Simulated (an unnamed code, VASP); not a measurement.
NbW2 in VASP and in the unnamed code

```xyz
6
Lattice="6.6332 0.0000 0.0000 0.0000 6.6332 0.0000 0.0000 0.0000 2.8731" Properties=species:S:1:pos:R:3 pbc="T T T"
Nb    0.0000    0.0000    0.0000
Nb    3.3166    3.3166    1.4365
W     1.7622    1.7622    0.0000
W     1.5544    5.0788    1.4365
W     4.8709    4.8709    0.0000
W     5.0788    1.5544    1.4365
```

Alike in both runs: task relaxation of cell and atoms; functional PBE; k mesh 6 × 6 × 14; occupations gaussian, width 0.1 eV; no spin polarisation.

```csv
,VASP,unnamed code
version,VASP 6.6.1,unnamed code
potentials or method,"VASP PAW PBE potentials, release 64 (Nb_sv, W_sv)","scalar-relativistic, plane waves, PAW"
plane-wave cutoff (eV),600,420
valence electrons in the cell,82,82
```

```tsv
	VASP	unnamed code	unnamed code less VASP
gap on the k mesh at the Fermi level, each at its own relaxed structure (eV)	none	none	-
relaxed volume (Å³/atom)	21.09	21.05	-0.036
relaxed length of the cell vector where the two differ most in proportion (Å)	6.617	6.611	-0.0061
```

A gap of «none» marks a metal or a gap that the smearing closes.

Spin-orbit coupling is off throughout.

How long it took:

- unnamed code: 90 s of wall time on 1 thread of an Intel Xeon 6975P-C (Granite Rapids), started by `dft run input.yaml --threads 1 --pin off --max-ram 2560MiB --backend cpu --events-out ev --progress --plain --runs-dir out`.

Each time is that of a single run on a shared host, so it is rough. The unnamed code's time covers its whole relaxation, of 6 steps. The unnamed code was a development build. These times show the scale of the cost.
